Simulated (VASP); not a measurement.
Input of a VASP 6.6.1 run:

Contents of POSCAR:

```
Ca2HO2
1.0
    3.4033050000      0.0000000000      0.0000000000
    1.7016525000      2.9473485868      0.0000000000
    0.0000000000      0.0000000000     19.1681803445
Ca O H
2 2 1
Direct
    0.0000000000      0.0000000000      0.3443206335
    0.3333333333      0.3333333333      0.4892893706
    0.6666666667      0.6666666667      0.4168050021
    0.0000000000      0.0000000000      0.5617737391
    0.0000000000      0.0000000000      0.6556793665
```

INCAR.step1

```
  PREC = Accurate
  ENCUT = 580
  ISMEAR = 0
  SIGMA = 0.1
  LREAL = False
  LASPH = True
  NELM = 120
  LDIPOL = True
  IDIPOL = 3
  DIPOL = 0.5 0.5 0.494
  NBANDS = 24
  GGA = PE
  ALGO = Normal
  EDIFF = 1E-5
  LWAVE = True
  LCHARG = False
  GGA_COMPAT = False
  NELMDL = -8
```

INCAR.step2

```
  PREC = Accurate
  ENCUT = 580
  EDIFF = 1E-6
  ISMEAR = 0
  SIGMA = 0.1
  LREAL = False
  LASPH = True
  NELM = 120
  ALGO = Normal
  ISIF = 2
  LWAVE = False
  LCHARG = False
  LDIPOL = True
  IDIPOL = 3
  DIPOL = 0.5 0.5 0.494
  METAGGA = R2SCAN
  LMIXTAU = True
  NBANDS = 24
  ISTART = 1
  GGA_COMPAT = False
```

KPOINTS

```
regular mesh
0
Gamma
  5 5 1
```

Potentials or basis: VASP PAW PBE potentials, release 64 (Ca_sv, O, H).

Launch:

```console
$ cat potpaw_PBE.64/Ca_sv/POTCAR potpaw_PBE.64/O/POTCAR potpaw_PBE.64/H/POTCAR > POTCAR
$ cp INCAR.step1 INCAR
$ mpirun -np 1 vasp_std > vasp.out
$ cp INCAR.step2 INCAR
$ mpirun -np 1 vasp_std > vasp.out
```

Task: Estimate the largest force.

Result: 4.110 eV/Å.

Task: What does it give for the band gap on the k mesh?

Result: Zero (an odd number of electrons rules out a gap without spin polarisation).

Forces in eV/Å, atoms in the order of the input:
```
Ca   0.000  0.000  0.467
Ca   0.000  0.000  3.578
O    0.000  0.000 -1.351
O    0.000  0.000  1.415
H    0.000  0.000 -4.110
```

Caveat: the k points lie up to 0.43 Å⁻¹ apart, too coarse for converged energies and pressures of a metal; the PAW data sets were made with another functional, which shifts forces and pressure a little; an odd number of electrons without spin polarisation forces a metal; a magnetic or distorted state may lie lower.

The r2SCAN single point behind this (5 atoms in its input) took 4.8 min of wall time on one MPI rank of Intel Xeon 8481C. The host was shared with other jobs, which can slow a run.
